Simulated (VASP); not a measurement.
As, 2 atoms in the cell. Symmetry: R-3m, No. 166, trigonal system. Conventional cell: a = 3.762 Å, b = 3.762 Å, c = 10.542 Å, α = 90.00°, β = 90.00°, γ = 120.00°. As (site symmetry 3m) has 6 As at 2.51 to 3.14 Å within 3.3 Å. 

| Quantity | Value |
| --- | --- |
| Program | VASP 6.6.1 |
| Task | vibrations by perturbation theory |
| Functional | PBE |
| Potentials or basis | VASP PAW PBE potentials, release 64 (As) |
| Cutoff | 500 eV |
| k mesh | 5 × 5 × 5 |
| Occupations | methfessel-paxton, width 0.15 eV |
| Spin | no spin polarisation |
| Dipole correction | no |
| Further INCAR settings | ALGO = Normal; EDIFF = 1e-08; NBANDS = 12; IBRION = 8; NSW = 1 |

Potentials or basis: VASP PAW PBE potentials, release 64 (As).

Run with:

```bash
$ cat potpaw_PBE.64/As/POTCAR > POTCAR
$ mpirun -np 1 vasp_std > vasp.out
```

Hardware: 1 thread of Intel Xeon 8481C, with other jobs on the host.

**Question.** Estimate the wall time of this run.

**Answer.** It took 100 s on 1 thread of Intel Xeon 8481C, on a shared host, peak memory 0.22 GiB. Counts: scf iterations 36, k points 19.
